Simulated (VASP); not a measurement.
LiBr:

```
CELL_PARAMETERS angstrom
0.00000 2.75540 2.75540
2.75540 0.00000 2.75540
2.75540 2.75540 0.00000
ATOMIC_POSITIONS crystal
Li 0.00000 0.00000 0.00000
Br 0.50000 0.50000 0.50000
```

| Property | Result |
| --- | --- |
| Program | VASP 6.6.1 |
| Task | relaxation of cell and atoms |
| Functional | LDA |
| Potentials or basis | VASP PAW LDA potentials, release 64 (Li_sv, Br) |
| Cutoff | 750 eV |
| k mesh | 8 × 8 × 8 |
| Occupations | gaussian, width 0.02 eV |
| Spin | no spin polarisation |

At the start: pressure -2.9 GPa; volume 20.92 Å³/atom.

Question: How do energy, volume and symmetry change on relaxing?

Answer: Over 4 steps the energy falls by 22.3 meV/atom and the volume is 18.71 Å³/atom (-10.6 %); space group Fm-3m (No. 225, to 0.1 Å) before and after.

The path:
| step | energy change (eV) | largest force (eV/Å) | pressure (GPa) | volume (Å³) |
| --- | --- | --- | --- | --- |
| 1 | 0.0000 | 0.0000 | -2.93 | 41.84 |
| 2 | -0.0330 | 0.0000 | -1.65 | 39.57 |
| 3 | -0.0444 | 0.0000 | -0.18 | 37.63 |
| 4 | -0.0445 | 0.0000 | 0.02 | 37.41 |

Final structure:
```
CELL_PARAMETERS angstrom
0.00000 2.65459 2.65459
2.65459 0.00000 2.65459
2.65459 2.65459 0.00000
ATOMIC_POSITIONS crystal
Li 0.00000 0.00000 0.00000
Br 0.50000 0.50000 0.50000
```

The LDA cell relaxation behind this (2 atoms in its input) took 31 s (wall time) on one MPI rank of Intel Xeon Platinum 8375C (Ice Lake). Command: `mpirun -np 1 vasp_std > vasp.out`. The host was shared, so the time is rough.
